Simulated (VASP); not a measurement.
SnSe2:

```
Sn Se
1.0
     3.81100    0.00000    0.00000
    -1.90550    3.30042    0.00000
     0.00000    0.00000    6.25872
Sn Se
1 2
Cartesian
  0.0000 0.0000 0.0000
  0.0000 2.2003 1.6379
  1.9055 1.1001 4.6208
```

This cell differs from its parent crystal: z stretched by +2 %.

- Program: VASP 6.6.1
- Task: relaxation of the atoms
- Functional: PBE
- Potentials or basis: VASP PAW PBE potentials, release 64 (Sn_d, Se)
- Cutoff: 520 eV
- k mesh: 13 × 13 × 7
- Occupations: fermi-dirac, width 0.02 eV
- Spin: no spin polarisation

At the start: pressure 1.3 GPa; volume 26.24 Å³/atom.

Task: How do energy, volume and symmetry change on relaxing?

Result: Over 3 steps the energy falls by 2.7 meV/atom at a fixed cell; space group P-3m1 (No. 164, to 0.1 Å) before and after.

The path:
| step | energy change (eV) | largest force (eV/Å) | pressure (GPa) |
| --- | --- | --- | --- |
| 1 | 0.0000 | 0.2734 | 1.32 |
| 2 | -0.0056 | 0.1515 | 1.73 |
| 3 | -0.0081 | 0.0091 | 2.23 |

Final structure:
```xyz
3
Lattice="3.8110 0.0000 0.0000 -1.9055 3.3004 0.0000 0.0000 0.0000 6.2587" Properties=species:S:1:pos:R:3 pbc="T T T"
Sn    0.0000    0.0000    0.0000
Se    0.0000    2.2003    1.6097
Se    1.9055    1.1001    4.6490
```

Caveat: the cell differs from its parent crystal (z stretched by +2 %); this functional lacks dispersion, which binds layers or chains, so the pressure and a relaxed spacing across them are unreliable.

Timing: the PBE relaxation behind this (3 atoms in its input) took 89 s of wall time on 4 MPI ranks of virtual AMD Turin. Command: `mpirun -np 4 vasp_std > vasp.out`. The host was shared with other jobs.
